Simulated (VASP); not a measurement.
Here is a VASP 6.6.1 calculation.

Contents of INCAR:

```
SYSTEM = TaN
PREC = Accurate
ENCUT = 700
EDIFF = 1E-6
ISMEAR = 0
SIGMA = 0.05
LREAL = .False.
LASPH = .True.
NELM = 200
ALGO = Normal
ISIF = 2
LWAVE = .False.
LCHARG = .True.
LNONCOLLINEAR = .True.
MAGMOM = 0.03 0 0.05 0.03 0 0.05 0.01 0 0.02 0.01 0 0.02
LORBIT = 11
LMAXMIX = 4
LDAU = .True.
LDAUTYPE = 2
LDAUL = 2 -1
LDAUU = 6 0
LDAUJ = 0 0
LDAUPRINT = 1
GGA = PS
LVHAR = .True.
NBANDS = 50
GGA_COMPAT = .False.
```

The input KPOINTS:

```
regular mesh
0
Gamma
  7 7 4
  0 0 0
```

The input POSCAR:

```
TaN
1.0
    3.0500020400      0.0000000000      0.0000000000
   -1.5250010200      2.6413792500      0.0000000000
    0.0000000000      0.0000000000      4.9400015300
Ta N
2 2
Direct
    0.3333333333      0.6666666667      0.0000000000
    0.6666666667      0.3333333333      0.5000000000
    0.3333333333      0.6666666667      0.3850000000
    0.6666666667      0.3333333333      0.8850000000
```

Potentials or basis: VASP PAW PBE potentials, release 64 (Ta_sv_GW, N).

Launch:

```sh
$ cat potpaw_PBE.64/Ta_sv_GW/POTCAR potpaw_PBE.64/N/POTCAR > POTCAR
$ mpirun -np 1 vasp_ncl > vasp.out
```

Q: What does it give for the net moment?

A: 0.02 μB per cell.

Q: Estimate the largest force.

A: 2.384 eV/Å.

Q: What does it give for the band gap on the k mesh?

A: Zero (bands 36 and 37 overlap by 2.69 eV).

Forces in eV/Å, atoms in the order of the input:
```
Ta   0.000  0.000  2.384
Ta   0.000  0.000  2.384
N    0.000  0.000 -2.384
N    0.000  0.000 -2.384
```

Caveat: the PAW data sets were made with another functional, which shifts forces and pressure a little; spin-orbit coupling is left out, which moves the levels of the heavy elements. The state reached can hang on the start; a lower one may exist.

The PBEsol+U single point behind this (4 atoms in its input) needed 31 min of wall time on one MPI rank of Intel Xeon Platinum 8259CL (Skylake/Cascade Lake). The host was shared with other jobs.
